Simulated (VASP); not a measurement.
A run of VASP 6.6.1:

File POSCAR:

```
Ti2Co
1.0
    0.0000000000      3.5607998717      3.5607998717
    3.5607998717      0.0000000000      3.5607998717
    3.5607998717      3.5607998717      0.0000000000
Ti Co
4 2
Direct
    0.1250000000      0.1250000000      0.1250000000
    0.6250000000      0.1250000000      0.1250000000
    0.1250000000      0.1250000000      0.6250000000
    0.1250000000      0.6250000000      0.1250000000
    0.5000000000      0.5000000000      0.5000000000
    0.7500000000      0.7500000000      0.7500000000
```

INCAR.step1

```
SYSTEM = Ti2Co
ALGO     = Normal         ! electronic algorithm
EDIFF    = 1E-4           ! SCF threshold, eV
ENCUT    = 520            ! plane-wave cutoff, eV
GGA      = PE             ! functional
ISMEAR   = 0              ! smearing method
ISPIN    = 2              ! spin polarisation
LASPH    = .True.         ! aspherical terms in the spheres
LCHARG   = .False.        ! write CHGCAR
LMAXMIX  = 4              ! l up to which the mixer works
LREAL    = .False.        ! projectors in reciprocal space
LWAVE    = .True.         ! write WAVECAR
MAGMOM   = 0.19 0.19 0.19 0.19 1.58 1.58 ! initial moments
NBANDS   = 46             ! bands
NELM     = 150            ! most SCF steps
PREC     = Accurate       ! precision mode
SIGMA    = 0.1            ! smearing width, eV
```

File INCAR.step2:

```
SYSTEM = Ti2Co
ALGO     = Normal         ! electronic algorithm
EDIFF    = 1E-6           ! SCF threshold, eV
ENCUT    = 520            ! plane-wave cutoff, eV
ISIF     = 2              ! what is computed and relaxed
ISMEAR   = 0              ! smearing method
ISPIN    = 2              ! spin polarisation
ISTART   = 1            
LASPH    = .True.         ! aspherical terms in the spheres
LCHARG   = .False.        ! write CHGCAR
LMAXMIX  = 4              ! l up to which the mixer works
LMIXTAU  = .True.       
LORBIT   = 11             ! projections on sites
LREAL    = .False.        ! projectors in reciprocal space
LWAVE    = .False.        ! write WAVECAR
MAGMOM   = 0.19 0.19 0.19 0.19 1.58 1.58 ! initial moments
METAGGA  = R2SCAN         ! meta-GGA
NBANDS   = 46             ! bands
NELM     = 150            ! most SCF steps
PREC     = Accurate       ! precision mode
SIGMA    = 0.1            ! smearing width, eV
```

File KPOINTS:

```
k-points
0
Gamma
  2 2 2
  0 0 0
```

Potentials or basis: VASP PAW PBE potentials, release 64 (Ti_sv, Co).

Command:

```console
$ cat potpaw_PBE.64/Ti_sv/POTCAR potpaw_PBE.64/Co/POTCAR > POTCAR
$ cp INCAR.step1 INCAR
$ mpirun -np 1 vasp_std > vasp.out
$ cp INCAR.step2 INCAR
$ mpirun -np 1 vasp_std > vasp.out
```

Hardware: 1 thread of Intel(R) Xeon(R) 6975P-C (Granite Rapids) (shared host).

Problem. Estimate the wall time of this run.

Solution. It took 2.5 min on 1 thread of Intel(R) Xeon(R) 6975P-C (Granite Rapids), on a shared host, peak memory 0.33 GiB. Counts: k points 3.
